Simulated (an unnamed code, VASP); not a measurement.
# AlFe3: VASP beside the unnamed code

File INCAR:

```
PREC = Accurate
ENCUT = 520
EDIFF = 1E-6
ISMEAR = -1
SIGMA = 0.05
LREAL = F
LASPH = T
NELM = 150
ALGO = Normal
ISIF = 2
LWAVE = F
LCHARG = F
ISPIN = 2
MAGMOM = 3 3 3 0
LORBIT = 11
LMAXMIX = 4
GGA = PS
NBANDS = 26
```

KPOINTS

```
regular mesh
0
Gamma
  8 8 8
```

POSCAR

```
AlFe3
1.0
    0.0000000000      2.9437671557      2.9437671557
    2.9437671557      0.0000000000      2.9437671557
    2.9437671557      2.9437671557      0.0000000000
Fe Al
3 1
Direct
    0.7500000000      0.7500000000      0.7500000000
    0.2500000000      0.2500000000      0.2500000000
    0.5000000000      0.5000000000      0.5000000000
    0.0000000000      0.0000000000      0.0000000000
```

Contents of input.yaml:

```yaml
crystal:
  lattice:
    - [0.0, 2.9437671557, 2.9437671557]
    - [2.9437671557, 0.0, 2.9437671557]
    - [2.9437671557, 2.9437671557, 0.0]
  atoms:
    - { symbol: Fe, position: [0.75, 0.75, 0.75], spin: 3.0 }
    - { symbol: Fe, position: [0.25, 0.25, 0.25], spin: 3.0 }
    - { symbol: Fe, position: [0.5, 0.5, 0.5], spin: 3.0 }
    - { symbol: Al, position: [0.0, 0.0, 0.0] }
kpoints:
  mp_grid: { grid: [8, 8, 8] }
scf:
  occupations: { method: fermi_dirac, width: 0.05 }
hamiltonian:
  xc: pbesol
  pseudopotentials: { kind: all_electron, lapw: { basis_error: 0.001 } }
magnetization:
  spin_polarized: true
output:
  forces: true
  stress: true
  eigenvalues: true
```

Change from the starting cell: volume scaled by 1.06.

Alike in both runs: task single point; functional PBEsol; k mesh 8 × 8 × 8; occupations fermi-dirac, width 0.05 eV; collinear spin.

|  | VASP | unnamed code |
| --- | --- | --- |
| version | VASP 6.6.1 | unnamed code |
| potentials or method | VASP PAW PBE potentials, release 64 (Fe, Al), cutoff 520 eV | all-electron LAPW, scalar-relativistic |

VASP gave:

| Item | Value |
| --- | --- |
| gap on the k mesh at the Fermi level (eV) | none |
| pressure (GPa) | -16.5 |
| net moment per atom (μB) | 1.59 |
| size of the moment on the site where the two differ most (μB) | 0.06 |

Task: What did the unnamed code give for the same quantities?

Result: gap on the k mesh at the Fermi level (eV): none; pressure (GPa): -16.8; net moment per atom (μB): 1.59; size of the moment on the site where the two differ most (μB): 0.12.

VASP's potentials were made for PBE, not for PBEsol. Site moments also hang on the region over which each program counts them. A gap of «none» marks a metal or a gap that the smearing closes. The unnamed code ran all-electron here, and VASP with PAW potentials.

How long it took:

- unnamed code: 20 s of wall time on 4 threads of an Arm Neoverse V1, started by `dft run input.yaml --threads 4 --pin off --max-ram 12288MiB --backend cpu --events-out ev --progress --plain --runs-dir out`.

Each time is that of a single run on a shared host, so it is rough. A time includes anything else that the run computed. The unnamed code was a development build. These times show the scale of the cost.
